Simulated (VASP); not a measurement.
Input of a VASP 6.6.1 run:

Contents of INCAR:

```
PREC = Accurate ; ENCUT = 500
EDIFF = 1E-7 ; ISMEAR = -1
SIGMA = 0.05 ; LREAL = F
LASPH = T ; NELM = 120
ALGO = Normal ; ISIF = 3
LWAVE = F ; LCHARG = F
GGA = PS ; IBRION = 2
NSW = 60 ; EDIFFG = -0.005
PSTRESS = 720.0 ; GGA_COMPAT = F
NELMIN = 4
```

KPOINTS

```
regular mesh
0
Gamma
  18 18 16
```

POSCAR

```
Ir
1.0
    2.4966312355      0.0000000000      0.0000000000
   -1.2483156178      2.1621460738      0.0000000000
    0.0000000000      0.0000000000      2.3468333614
Ir
1
Direct
    0.0000000000      0.0000000000      0.0000000000
```

Potentials or basis: VASP PAW PBE potentials, release 64 (Ir).

Run with:

```console
$ cat potpaw_PBE.64/Ir/POTCAR > POTCAR
$ mpirun -np 1 vasp_std > vasp.out
```

(1) Predict the relaxed volume.

(2) What does it give for the relaxed cell?

(3) Predict the space group after relaxing (to 0.1 Å).

(4) What does it give for the band gap on the k mesh?

Answers

(1) 13.19 Å³/atom.

(2) a = 2.509 Å, b = 2.509 Å, c = 2.420 Å, α = 90.00°, β = 90.00°, γ = 120.00°.

(3) P6/mmm (No. 191).

(4) zero (an odd number of electrons rules out a gap without spin polarisation).

Caveat: the cell is relaxed towards a set pressure, so the run minimises the enthalpy, not the energy; the PAW data sets were made with another functional, which shifts forces and pressure a little; spin-orbit coupling is left out, which moves the levels of the heavy elements.

Time and hardware: the PBEsol cell relaxation behind this took 2.6 min (wall time) on one MPI rank of Intel Xeon 8481C. The host was shared with other jobs.
